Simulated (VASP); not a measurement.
Set up this calculation in VASP 6.6.1, as the native input.

* Task: single point
* Functional: HSE06
* Potentials or basis: VASP PAW PBE potentials, release 64 (Al, N)
* Cutoff: 520 eV
* k mesh: 6 × 6 × 4
* Occupations: gaussian, width 0.01 eV
* Spin: no spin polarisation
* Dipole correction: no
* Grid for exact exchange (PRECFOCK): Normal
* Further INCAR settings: ALGO = Normal; EDIFF = 1e-06; NBANDS = 16
* Share of exact exchange: 0.25
* Screening parameter: 0.2079 1/Å

AlN:

```
CELL_PARAMETERS angstrom
3.10506 0.00000 0.00000
-1.55253 2.68906 0.00000
0.00000 0.00000 4.96813
ATOMIC_POSITIONS crystal
Al 0.33333 0.66667 0.99996
Al 0.66667 0.33333 0.49996
N 0.33333 0.66667 0.38204
N 0.66667 0.33333 0.88204
```

The input as run:

POSCAR

```
AlN
1.0
    3.1050615949      0.0000000000      0.0000000000
   -1.5525307975      2.6890622215      0.0000000000
    0.0000000000      0.0000000000      4.9681323856
Al N
2 2
Direct
    0.3333333333      0.6666666667     -0.0000365198
    0.6666666667      0.3333333333      0.4999634802
    0.3333333333      0.6666666667      0.3820365198
    0.6666666667      0.3333333333      0.8820365198
```

INCAR.step1

```
SYSTEM = AlN
PREC = Accurate
ENCUT = 520
EDIFF = 1E-5
ISMEAR = 0
SIGMA = 0.01
LREAL = .FALSE.
LASPH = .TRUE.
NELM = 100
ALGO = Normal
ISIF = 2
LWAVE = .TRUE.
NBANDS = 16
GGA = PE
```

INCAR.step2

```
SYSTEM = AlN
PREC = Accurate
ENCUT = 520
EDIFF = 1E-6
ISMEAR = 0
SIGMA = 0.01
LREAL = .FALSE.
LASPH = .TRUE.
NELM = 100
ALGO = Normal
ISIF = 2
LWAVE = .FALSE.
LCHARG = .TRUE.
GGA = PE
LHFCALC = .TRUE.
HFSCREEN = 0.2079
PRECFOCK = Normal
LELF = .TRUE.
LVHAR = .TRUE.
NBANDS = 16
ISTART = 1
```

KPOINTS

```
regular mesh
0
G
  6 6 4
  0 0 0
```

Potentials or basis: VASP PAW PBE potentials, release 64 (Al, N).

Command:

```bash
$ cat potpaw_PBE.64/Al/POTCAR potpaw_PBE.64/N/POTCAR > POTCAR
$ cp INCAR.step1 INCAR
$ mpirun -np 1 vasp_std > vasp.out
$ cp INCAR.step2 INCAR
$ mpirun -np 1 vasp_std > vasp.out
```

Results of the run:

The pressure is -0.1 GPa. The largest force is 0.004 eV/Å. The band gap on the k mesh is 5.61 eV.

Caveat: the PAW data sets were made with another functional, which shifts forces and pressure a little.

Run time: 29 min on 1 thread of Intel(R) Xeon(R) Platinum 8259CL CPU @ 2.50GHz (Skylake/Cascade Lake), on a shared host, peak memory 0.26 GiB.
